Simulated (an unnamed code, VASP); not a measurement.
**Two plane-wave programs on Zr3SnSe**

```
Zr Sn Se
1.0
     5.31463    0.00000    0.00000
     0.00000    5.31463    0.00000
     0.00000    0.00000    5.31463
Zr Sn Se
3 1 1
Direct
  0.50000 0.00000 0.00000
  0.00000 0.50000 0.00000
  0.00000 0.00000 0.50000
  0.00000 0.00000 0.00000
  0.50000 0.50000 0.50000
```

Alike in both runs: functional PBE; k mesh 8 × 8 × 8; occupations gaussian, width 0.1 eV; collinear spin.

The unnamed code relaxed the structure, and its values are those at the end. VASP's run is a single point on that final structure, the one shown.

|  | VASP | unnamed code |
| --- | --- | --- |
| version | VASP 6.6.1 | unnamed code |
| potentials or method | VASP PAW PBE potentials, release 64 (Zr_sv, Sn_d, Se) | scalar-relativistic, plane waves, PAW |
| plane-wave cutoff (eV) | 520 | 420 |
| valence electrons in the cell | 56 | 66 |

|  | VASP | unnamed code | unnamed code less VASP |
| --- | --- | --- | --- |
| gap on the k mesh at the Fermi level (eV) | none | none | - |
| pressure (GPa) | 0.0 | 0.0 | -0.04 |
| net moment per atom (μB) | 0.00 | 0.00 | 0.000 |

A gap of «none» marks a metal or a gap that the smearing closes. VASP's potentials hold 56 valence electrons a cell and the unnamed code's 66, so a difference there can come from the potentials and not from the codes. The unnamed code's warnings: seeded moment not kept.

Time and hardware:

- unnamed code: 245 s of wall time on 1 thread of an Intel Xeon at 2.7 GHz, started by `dft run input.yaml --threads 1 --pin off --max-ram 2560MiB --backend cpu --events-out ev --progress --plain --runs-dir out`.

Each run was timed once on a shared host, so it is rough. The unnamed code's time covers its whole relaxation, of 4 steps. The unnamed code was a development build.
